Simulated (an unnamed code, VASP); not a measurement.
**Mg2CdS3 in VASP and in the unnamed code**

File POSCAR:

```
Mg2CdS3
1.0
    5.8485955222     -2.6398556941     -0.8545823259
    5.8485955222      2.6398556941     -0.8545823259
   -0.6539849739      0.0000000000      3.6750134161
Mg Cd S
2 1 3
Direct
    0.6662045327      0.6662045327      0.6662473956
    0.3337954673      0.3337954673      0.3337526044
    0.0000000000      0.0000000000      0.0000000000
    0.8260380964      0.8260380964      0.3260069290
    0.5000000000      0.5000000000      0.0000000000
    0.1739619036      0.1739619036      0.6739930710
```

File INCAR.step1:

```
SYSTEM = Mg2CdS3
ALGO = Normal
EDIFF = 1E-4
ENCUT = 520
GGA = PE
ISMEAR = -1
LASPH = .True.
LCHARG = .False.
LREAL = .False.
LWAVE = .True.
NBANDS = 26
NELM = 80
PREC = Accurate
SIGMA = 0.03
```

The input INCAR.step2:

```
SYSTEM = Mg2CdS3
ALGO = Normal
BPARAM = 11.95
CPARAM = 0.0093
EDIFF = 1E-6
ENCUT = 520
ISIF = 2
ISMEAR = -1
ISTART = 1
IVDW_NL = 2
LASPH = .True.
LCHARG = .False.
LMIXTAU = .True.
LREAL = .False.
LUSE_VDW = .True.
LWAVE = .False.
METAGGA = R2SCAN
NBANDS = 26
NELM = 80
PREC = Accurate
SIGMA = 0.03
```

KPOINTS

```
k-points
0
Gamma
  8 8 8
  0 0 0
```

Input for the unnamed code:

```yaml
crystal:
  lattice:
    - [5.8485955222, -2.6398556941, -0.8545823259]
    - [5.8485955222, 2.6398556941, -0.8545823259]
    - [-0.6539849739, 0.0, 3.6750134161]
  atoms:
    - { symbol: Mg, position: [0.6662045327, 0.6662045327, 0.6662473956] }
    - { symbol: Mg, position: [0.3337954673, 0.3337954673, 0.3337526044] }
    - { symbol: Cd, position: [0.0, 0.0, 0.0] }
    - { symbol: S, position: [0.8260380964, 0.8260380964, 0.326006929] }
    - { symbol: S, position: [0.5, 0.5, 0.0] }
    - { symbol: S, position: [0.1739619036, 0.1739619036, 0.673993071] }
kpoints:
  mp_grid: { grid: [8, 8, 8] }
  band_path:
    path:
      - [0.0, 0.0, 0.0]
      - [-0.4999999992, -0.4999999992, 0.0]
      - [-0.2777246603, -0.2777246603, -0.4446282132]
      - [0.2776374697, 0.2776374697, -0.5553717868]
      - [0.3053887011, -0.3053887011, 0.0]
      - [-0.3053887003, -0.694611298, 0.0]
      - [-4.35953e-05, -4.35953e-05, -0.5]
      - [0.2499564047, -0.2500435953, -0.5]
      - [4.0e-10, -0.4999999996, 0.0]
    npoints: 1
hamiltonian:
  xc: r2scan
  dispersion: rvv10
scf:
  occupations: { method: fermi_dirac, width: 0.03 }
  n_extra_bands: 5
output:
  forces: true
  stress: true
  eigenvalues: true
```

Alike in both runs: task single point; functional r2SCAN; dispersion rVV10; k mesh 8 × 8 × 8; occupations fermi-dirac, width 0.03 eV; no spin polarisation.

|  | VASP | unnamed code |
| --- | --- | --- |
| version | VASP 6.6.1 | unnamed code |
| potentials or method | VASP PAW PBE potentials, release 64 (Mg, Cd, S) | plane waves, PAW |
| plane-wave cutoff (eV) | 520 | 500 |
| valence electrons in the cell | 34 | 58 |

```csv
,VASP,unnamed code,unnamed code less VASP
gap on the k mesh at the Fermi level (eV),2.02,2.04,+0.023
pressure (GPa),0.0,0.0,+0.01
rms of the force components (eV/Å),0.020,0.001,-0.0197
```

VASP's potentials were made for PBE, not for r2SCAN. Atom by atom the forces differ by 0.020 eV/Å (rms over components). VASP's potentials hold 34 valence electrons a cell and the unnamed code's 58, so a difference there can come from the potentials and not from the codes.

How long it took:

|  | VASP | unnamed code |
| --- | --- | --- |
| wall time | not given | 46 s |
| run on | 1 core | 2 threads |
| processor | Intel Xeon 8259CL | Arm Neoverse V1 |
| launch command | `mpirun -np 1 vasp_std > vasp.out` | `dft run input.yaml --threads 2 --pin off --max-ram 2211MiB --backend cpu --events-out ev --progress --plain --runs-dir out` |

Each time is that of a single run on a shared host, so it is rough. A time includes anything else that the run computed. The unnamed code was a development build.
